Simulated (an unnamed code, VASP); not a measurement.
# Two plane-wave programs on F

```
CELL_PARAMETERS angstrom
2.45909 -1.63049 0.10274
2.45909 1.63049 0.10274
-0.29492 0.00000 6.47670
ATOMIC_POSITIONS crystal
F 0.59627 0.90355 0.59659
F 0.09645 0.40373 0.90341
F 0.40373 0.09645 0.40341
F 0.90355 0.59627 0.09659
```

Alike in both runs: task single point; functional PBE; k mesh 10 × 10 × 4; occupations fermi-dirac, width 0.02 eV; no spin polarisation.

|  | VASP | unnamed code |
| --- | --- | --- |
| version | VASP 6.6.1 | unnamed code |
| potentials or method | VASP PAW PBE potentials, release 64 (F) | plane waves, PAW |
| plane-wave cutoff (eV) | 520 | 420 |
| valence electrons in the cell | 28 | 28 |

```csv
,VASP,unnamed code,unnamed code less VASP
gap on the k mesh at the Fermi level (eV),2.92,2.99,+0.071
pressure (GPa),5.1,4.6,-0.48
"traceless stress, the component that is largest in VASP (GPa)",3.69,2.06,-1.630
rms of the force components (eV/Å),0.578,0.344,-0.2342
```

Atom by atom the forces differ by 0.234 eV/Å (rms over components).

Cost of the runs:

- unnamed code: 1.1 s of wall time on 4 threads of an Intel Xeon Platinum 8488C (Sapphire Rapids), started by `dft run input.yaml --threads 4 --pin off --max-ram 4608MiB --backend cpu --events-out ev --progress --plain --runs-dir out`.

Each time is that of a single run on a host shared with other jobs, which can slow it. A time includes anything else that the run computed. The unnamed code was a development build.
